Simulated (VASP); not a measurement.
# CuSi16 (a cell with a defect) in VASP: notebook

CuSi16 (a cell with a defect) is run at these levels: PBE+D3(BJ); tasks: single point.

Program: VASP 6.6.1. These are calculated values, not measurements. Logs are shortened: lines on timing, memory, paths and dates and some standing lists are left out, and cuts for length are marked.

## 1. The cell of the first run

The cell holds a defect, 17 atoms: a = 7.679 Å, b = 7.679 Å, c = 7.679 Å, α = 60.00°, β = 60.00°, γ = 60.00°.

## 2. Single point, PBE+D3(BJ)

File INCAR:

```
SYSTEM = CuSi16
PREC     = Accurate       ! precision mode
ENCUT    = 520            ! plane-wave cutoff, eV
EDIFF    = 1E-6           ! SCF threshold, eV
ISMEAR   = 0              ! smearing method
SIGMA    = 0.02           ! smearing width, eV
LREAL    = .False.        ! projectors in reciprocal space
LASPH    = .True.         ! aspherical terms in the spheres
NELM     = 120            ! most SCF steps
ALGO     = Normal         ! electronic algorithm
ISIF     = 2              ! what is computed and relaxed
LWAVE    = .False.        ! write WAVECAR
LCHARG   = .False.        ! write CHGCAR
GGA      = PE             ! functional
IVDW     = 12             ! dispersion correction
NELECT   = 74.0         
NBANDS   = 52             ! bands
GGA_COMPAT= .False.
```

File KPOINTS:

```
regular mesh
0
Gamma
  1 1 1
  0 0 0
```

File POSCAR:

```
CuSi16
1.0
    0.0000000000      5.4300000000      5.4300000000
    5.4300000000      0.0000000000      5.4300000000
    5.4300000000      5.4300000000      0.0000000000
Si Cu
16 1
Direct
   -0.1004528545     -0.2122959484      0.0631348066
    0.3264595764      0.4683949355     -0.3788155617
   -0.0251030387      0.1084437385      0.5334634438
    0.0061860958      0.1156700737      0.8068520258
   -0.1414733886      0.7916947514     -0.2542803867
    0.0815750460      0.6618151934      0.3222415285
   -0.0043631676      0.4670445672      0.6896292818
    0.2236929098      0.8295921731      0.3805056169
    0.3692470534      0.0678428177     -0.2929337937
    0.5973235727     -0.2912852670      0.3255637201
    0.6690030387     -0.1676339779      0.5482975138
    0.6764843462      0.1760755064      0.4806524862
    0.5208308471      0.4711166667      0.2406280847
    0.5063941989      0.8028360037     -0.0115910681
    0.6625246777      0.4160272560      0.6242313076
    0.6470226519      0.5032364641      0.8882593002
    0.7368517495      0.0999033149      0.1612826888
```

Potentials or basis: VASP PAW PBE potentials, release 64 (Si, Cu).

Run with:

```sh
$ cat potpaw_PBE.64/Si/POTCAR potpaw_PBE.64/Cu/POTCAR > POTCAR
$ mpirun -np 1 vasp_gam > vasp.out
```

OUTCAR:

```text
SYSTEM = CuSi16
   PREC = Accurate
   ENCUT = 520
   EDIFF = 1E-6
   ISMEAR = 0
   LREAL = .False.
   LASPH = .True.
   NELM = 120
   ISIF = 2
   GGA = PE
   IVDW = 12
   NELECT = 74.0
 IVDW          = 12

 ion  position               nearest neighbor table
   1  0.900  0.788  0.063-  10 2.31  17 2.40   6 2.52   4 2.53   5 2.59
   2  0.326  0.468  0.621-   7 2.33  15 2.42   8 2.42  13 2.53  12 2.63   9 2.68  10 2.80   6 3.02

   3  0.975  0.108  0.533-   4 2.26  12 2.28   8 2.41   5 2.47  15 2.48
   4  0.006  0.116  0.807-   3 2.26   7 2.35   9 2.37  17 2.45   1 2.53  15 2.94  16 2.96
   5  0.859  0.792  0.746-   7 2.35  14 2.38  11 2.41   3 2.47   1 2.59  12 2.74   8 2.82  16 2.85

   6  0.082  0.662  0.322-   8 2.35   7 2.35   1 2.52  11 2.72  13 2.79   2 3.02
   7  0.996  0.467  0.690-  16 2.27   2 2.33   5 2.35   4 2.35   6 2.35  11 2.82   9 2.97  15 3.07

   8  0.224  0.830  0.381-   6 2.35  10 2.41   3 2.41   2 2.42  14 2.73   5 2.82  13 2.86
   9  0.369  0.068  0.707-  11 2.30   4 2.37  14 2.38  12 2.39   2 2.68   7 2.97
  10  0.597  0.709  0.326-   1 2.31  15 2.33   8 2.41  13 2.60  14 2.67  11 2.69   2 2.80
  11  0.669  0.832  0.548-   9 2.30   5 2.41  12 2.45  16 2.57  17 2.60  10 2.69   6 2.72   7 2.82
                            14 2.89  15 2.97
  12  0.676  0.176  0.481-   3 2.28  13 2.30   9 2.39  11 2.45  15 2.52  17 2.57   2 2.63   5 2.74

  13  0.521  0.471  0.241-  14 2.29  16 2.30  12 2.30   2 2.53  10 2.60  17 2.69   6 2.79   8 2.86

  14  0.506  0.803  0.988-  13 2.29  16 2.35   9 2.38   5 2.38  10 2.67   8 2.73  11 2.89
  15  0.663  0.416  0.624-  10 2.33  16 2.37   2 2.42   3 2.48  12 2.52   4 2.94  11 2.97   7 3.07

  16  0.647  0.503  0.888-   7 2.27  13 2.30  14 2.35  15 2.37  11 2.57  17 2.70   5 2.85   4 2.96

  17  0.737  0.100  0.161-   1 2.40   4 2.45  12 2.57  11 2.60  13 2.69  16 2.70

  LATTYP: Found a face centered cubic cell.
 ALAT       =    10.8600000000

  Lattice vectors:

 A1 = (   0.0000000000,   5.4300000000,   5.4300000000)
 A2 = (   5.4300000000,   0.0000000000,   5.4300000000)
 A3 = (   5.4300000000,   5.4300000000,   0.0000000000)

Analysis of symmetry for initial positions (statically):
=====================================================================
 Subroutine PRICEL returns:
 Original cell was already a primitive cell.

 Routine SETGRP: Setting up the symmetry group for a
 face centered cubic supercell.

 Subroutine GETGRP returns: Found  1 space group operations
 (whereof  1 operations were pure point group operations)
 out of a pool of 48 trial point group operations.

The static configuration has the point symmetry C_1 .

Analysis of symmetry for dynamics (positions and initial velocities):
=====================================================================
 Subroutine PRICEL returns:
 Original cell was already a primitive cell.

 Routine SETGRP: Setting up the symmetry group for a
 face centered cubic supercell.

 Subroutine GETGRP returns: Found  1 space group operations
 (whereof  1 operations were pure point group operations)
 out of a pool of 48 trial point group operations.

The dynamic configuration has the point symmetry C_1 .

 Subroutine INISYM returns: Found  1 space group operations
 (whereof  1 operations are pure point group operations),
 and found     1 'primitive' translations

----------------------------------------------------------------------------------------

                                     Primitive cell

  volume of cell :     320.2060

  direct lattice vectors                    reciprocal lattice vectors
     0.000000000  5.430000000  5.430000000    -0.092081031  0.092081031  0.092081031
     5.430000000  0.000000000  5.430000000     0.092081031 -0.092081031  0.092081031
     5.430000000  5.430000000  0.000000000     0.092081031  0.092081031 -0.092081031

  length of vectors
     7.679179644  7.679179644  7.679179644     0.159489025  0.159489025  0.159489025

  position of ions in fractional coordinates (direct lattice)
     0.899547146  0.787704052  0.063134807
     0.326459576  0.468394936  0.621184438
     0.974896961  0.108443739  0.533463444
     0.006186096  0.115670074  0.806852026
     0.858526611  0.791694751  0.745719613
     0.081575046  0.661815193  0.322241529
[... 9 lines left out ...]
     0.647022652  0.503236464  0.888259300
     0.736851749  0.099903315  0.161282689

  ion indices of the primitive-cell ions
   primitive index   ion index
                 1           1
                 2           2
                 3           3
                 4           4
                 5           5
                 6           6
[... 9 lines left out ...]
                16          16
                17          17

----------------------------------------------------------------------------------------

 KPOINTS: regular mesh

Automatic generation of k-mesh.
 Grid dimensions read from file:
 generate k-points for:    1    1    1

 Generating k-lattice:

  Cartesian coordinates                     Fractional coordinates (reciprocal lattice)
    -0.092081031  0.092081031  0.092081031     1.000000000  0.000000000  0.000000000
     0.092081031 -0.092081031  0.092081031     0.000000000  1.000000000  0.000000000
     0.092081031  0.092081031 -0.092081031     0.000000000  0.000000000  1.000000000

  Length of vectors
     0.159489025  0.159489025  0.159489025

  Shift w.r.t. Gamma in fractional coordinates (k-lattice)
     0.000000000  0.000000000  0.000000000

 Subroutine IBZKPT returns following result:
 ===========================================

 Found      1 irreducible k-points:

 Following reciprocal coordinates:
            Coordinates               Weight
  0.000000  0.000000  0.000000      1.000000
   k-points           NKPTS =      1   k-points in BZ     NKDIM =      1   number of bands    NBANDS=     52
   number of dos      NEDOS =    301   number of ions     NIONS =     17
   total plane-waves  NPLWV = 216000
   dimension x,y,z NGX =    60 NGY =   60 NGZ =   60
   dimension x,y,z NGXF=   120 NGYF=  120 NGZF=  120
   ions per type =              16   1
   NGX,Y,Z   is equivalent  to a cutoff of  12.99, 12.99, 12.99 a.u.
   NGXF,Y,Z  is equivalent  to a cutoff of  25.98, 25.98, 25.98 a.u.
 SYSTEM =  CuSi16
   PREC   = accura    normal or accurate (medium, high low for compatibility)
   ISTART =      0    job   : 0-new  1-cont  2-samecut
   ICHARG =      2    charge: 1-file 2-atom 10-const
   ISPIN  =      1    spin polarized calculation?
   LNONCOLLINEAR =      F non collinear calculations
   LSORBIT =      F    spin-orbit coupling
   LASPH  =      T    aspherical Exc in radial PAW
   ENCUT  =  520.0 eV  38.22 Ry    6.18 a.u.  14.28 14.28 14.28*2*pi/ulx,y,z
   NELM   =    120;   NELMIN=  2; NELMDL= -5     # of ELM steps
   EDIFF  = 0.1E-05   stopping-criterion for ELM
   LREAL  =      F    real-space projection
   EDIFFG = 0.1E-04   stopping-criterion for IOM
   NSW    =      0    number of steps for IOM
   IBRION =     -1    ionic relax: 0-MD 1-quasi-New 2-CG
   NFREE  =      0    steps in history (QN), initial steepest desc. (CG)
   ISIF   =      2    stress and relaxation
   ISYM   =      2    0-nonsym 1-usesym 2-fastsym
   POTIM  = 0.5000    time-step for ionic-motion
   TEBEG  =    0.0;   TEEND  =   0.0 temperature during run
   PSTRESS=    0.0 pullay stress
   NELECT =      74.0000    total number of electrons
   NUPDOWN=      -1.0000    fix difference up-down
   EMIN   =  10.00;   EMAX   =-10.00  energy-range for DOS
   EFERMI =   0.00;   METHOD = LEGACY
   ISMEAR =     0;   SIGMA  =   0.02  broadening in eV -4-tet -1-fermi 0-gaus
   EFERMI_NEDOS =   21; number of points for ismear=-14 and -15
   IALGO  =     38    algorithm
   IMIX   =      4    mixing-type and parameters
     AMIX     =   0.40;   BMIX     =  1.00
     AMIX_MAG =   1.60;   BMIX_MAG =  1.00
  volume/ion in A,a.u.               =      18.84       127.11
  Fermi-wavevector in a.u.,A,eV,Ry     =   1.004636  1.898488 13.732283  1.009294
  Thomas-Fermi vector in A             =   2.137265
   LORBIT       =      0    0 simple, 1 ext, 2 COOP (PROOUT), +10 PAW based schemes
   GGA     = PE    functional components
   LHFCALC =     F    Hartree Fock is set to
   AEXX    =    0.0000 exact exchange contribution
   IVDW    =    12    specifies the selected vdW correction
   LEPSILON=     F    determine dielectric tensor
   LRPA    =     F    only Hartree local field effects (RPA)
 non-spin polarized calculation
 Gauss-broadening in eV      SIGMA  =   0.02
  energy-cutoff  :      520.00
  volume of cell :      320.21
 maximum number of plane-waves:      4305
 NGX is ok and might be reduce to    60

 number of electron      74.0000001 magnetization

 Free energy of the ion-electron system (eV)
  ---------------------------------------------------
  ext. energy  EPLUGINS =         0.00000000
  ---------------------------------------------------
  free energy    TOTEN  =       -84.42240194 eV

  energy without entropy =      -84.42240194  energy(sigma->0) =      -84.42240194

 E-fermi :   5.8491     XC(G=0):  -9.4499

 val. band max:        5.7443057085   @ k =   0.0000   0.0000   0.0000
 cond. band min:       6.3718052347   @ k =   0.0000   0.0000   0.0000
 fundamental gap:      0.6274995262
 Fermi energy:         5.8490824535

 k-point     1 :       0.0000    0.0000    0.0000
  band No.  band energies     occupation
      1      -7.1180      2.00000
      2      -4.6725      2.00000
      3      -4.4242      2.00000
      4      -4.0715      2.00000
      5      -3.7399      2.00000
      6      -3.5779      2.00000
[... 41 lines left out ...]
     48       8.8185      0.00000
     49       9.1021      0.00000
 [bands above 49 left out]

------------------------ aborting loop because EDIFF is reached ----------------------------------------

 Edisp (eV)   -5.57398

 E8    (eV) :    -2.2886

  FORCE on cell =-STRESS in cart. coord.  units (eV):
  Direction    XX          YY          ZZ          XY          YZ          ZX
  --------------------------------------------------------------------------------------
  -------------------------------------------------------------------------------------
  Total       7.15715     7.23412     4.23375    -5.20962     2.51871    -1.68547
  in kB      35.81138    36.19651    21.18394   -26.06678    12.60258    -8.43339
  external pressure =       31.06 kB  Pullay stress =        0.00 kB

 VOLUME and BASIS-vectors are now :
 -----------------------------------------------------------------------------
  energy-cutoff  :      520.00
  volume of cell :      320.21
      direct lattice vectors                 reciprocal lattice vectors
     0.000000000  5.430000000  5.430000000    -0.092081031  0.092081031  0.092081031
     5.430000000  0.000000000  5.430000000     0.092081031 -0.092081031  0.092081031
     5.430000000  5.430000000  0.000000000     0.092081031  0.092081031 -0.092081031

 POSITION                                       TOTAL-FORCE (eV/Angst)
 -----------------------------------------------------------------------------------
      4.62006      5.22736      9.16177         0.280076      0.397440      0.459913
      5.91642      5.14571      4.31606        -0.351269      0.557981     -0.049364
      3.48556      8.19040      5.88254        -0.213163      0.009000      0.147965
      5.00930      4.41480      0.66168        -0.332062     -0.043560     -0.039968
      8.34816      8.71106      8.96070        -0.025852      0.471345     -0.159337
      5.34343      2.19272      4.03661        -0.045507     -0.144687      0.040945
[... 9 lines left out ...]
      7.55582      8.33658      6.24591        -0.059008      0.055578      0.021621
      1.41824      4.87687      4.54358         0.549830     -0.166875      0.357774
 -----------------------------------------------------------------------------------
    total drift:                                0.000899     -0.002130      0.000070

  FREE ENERGIE OF THE ION-ELECTRON SYSTEM (eV)
  ---------------------------------------------------
  free  energy   TOTEN  =       -89.9963824209 eV

  energy  without entropy=      -89.9963824209  energy(sigma->0) =      -89.99638242
```

It took 70 s on 1 thread of Intel Xeon 8481C, shared host; peak memory 0.43 GiB.

What came out:

```yaml
Free_energy: -89.9964 eV
Largest_force: 0.677 eV/Å
Dispersion_energy_per_atom: -0.328 eV
```

Forces on the atoms (eV/Å):
```
Si   0.280  0.397  0.460
Si  -0.351  0.558 -0.049
Si  -0.213  0.009  0.148
Si  -0.332 -0.044 -0.040
Si  -0.026  0.471 -0.159
Si  -0.046 -0.145  0.041
Si   0.062 -0.231  0.172
Si   0.105  0.151 -0.391
Si   0.147  0.250 -0.295
Si   0.101 -0.310  0.217
Si  -0.307 -0.142 -0.236
Si  -0.090 -0.103 -0.375
Si  -0.018 -0.186  0.007
Si  -0.211 -0.279  0.182
Si   0.407 -0.286 -0.061
Si  -0.059  0.056  0.022
Cu   0.550 -0.167  0.358
```

Caveat: the k points lie up to 1.00 Å⁻¹ apart, too coarse for converged energies, forces and pressures; the cell carries a net charge on a neutralising background, which shifts energy and pressure; the cell is charged against a uniform background, so pressure and absolute levels hang on convention.

## 3. Single point, PBE+D3(BJ)

File INCAR:

```
PREC     = Accurate       # precision mode
ENCUT    = 520            # plane-wave cutoff, eV
EDIFF    = 1E-6           # SCF threshold, eV
ISMEAR   = 0              # smearing method
SIGMA    = 0.02           # smearing width, eV
LREAL    = False          # projectors in reciprocal space
LASPH    = True           # aspherical terms in the spheres
NELM     = 120            # most SCF steps
ALGO     = Normal         # electronic algorithm
ISIF     = 2              # what is computed and relaxed
LWAVE    = False          # write WAVECAR
LCHARG   = False          # write CHGCAR
GGA      = PE             # functional
IVDW     = 12             # dispersion correction
NBANDS   = 52             # bands
NELECT   = 74.0         
GGA_COMPAT= False
```

File KPOINTS:

```
Automatic mesh
0
Gamma
  1 1 1
```

File POSCAR:

```
CuSi16
1.0
    0.0000000000      5.4300000000      5.4300000000
    5.4300000000      0.0000000000      5.4300000000
    5.4300000000      5.4300000000      0.0000000000
Si Cu
16 1
Direct
   -0.1522080110     -0.0404080110     -0.0968360037
    0.0308186924      0.2357194291      0.3271842541
    0.1620455801     -0.0369886740      0.5768623389
    0.0573420810      0.2251032228      0.7364203499
   -0.0660965930      0.6043512891     -0.0192256906
    0.1506045120      0.5049984346      0.1756547882
   -0.0501244015      0.5707645488      0.5002325046
    0.0661453039      0.7100327808      0.6191051565
    0.4561013812      0.0127883057     -0.2596802026
    0.7339833333      0.0213280847      0.2198457643
    0.5362228361     -0.2008034991      0.5400425414
    0.6536023020      0.2845461326      0.5284466851
    0.5276570902      0.3971961326      0.0724714549
    0.5567580110      0.7047906077      0.0438521179
    0.4405095764      0.6403771639      0.4074535912
    0.6597837017      0.4314424494      0.7232953039
    0.9246764273      0.2457567219      0.0928891344
```

Potentials or basis: VASP PAW PBE potentials, release 64 (Si, Cu).

Run with:

```sh
$ cat potpaw_PBE.64/Si/POTCAR potpaw_PBE.64/Cu/POTCAR > POTCAR
$ mpirun -np 1 vasp_gam > vasp.out
```

It took 36 s on 1 thread of Intel Xeon 8481C, shared host; peak memory 0.45 GiB.

It converged, with:

```
Free energy                : -89.1043 eV
Largest force              : 0.682 eV/Å
Dispersion energy per atom : -0.334 eV
```

Forces on the atoms (eV/Å):
```
Si   0.167  0.256  0.100
Si  -0.045 -0.137 -0.233
Si   0.135 -0.096 -0.029
Si   0.070  0.284  0.137
Si  -0.241  0.169 -0.053
Si   0.278  0.068 -0.072
Si  -0.309  0.416  0.217
Si  -0.093  0.209  0.155
Si  -0.097  0.164 -0.294
Si  -0.022 -0.334  0.156
Si  -0.167 -0.622  0.039
Si   0.206  0.275  0.449
Si   0.021 -0.236 -0.258
Si  -0.143  0.257 -0.038
Si  -0.152  0.096 -0.147
Si   0.385 -0.544  0.143
Cu   0.008 -0.227 -0.273
```

Levels at points of the mesh, in eV from the Fermi level:
```tsv
k point	band 35	band 36	band 37	band 38	band 39	band 40
(0.00, 0.00, 0.00)	-0.57	-0.52	-0.12	0.42	0.84	0.91
```

Caveat: the k points lie up to 1.00 Å⁻¹ apart, too coarse for converged energies, forces and pressures; the cell carries a net charge on a neutralising background, which shifts energy and pressure; the cell is charged against a uniform background, so pressure and absolute levels hang on convention.
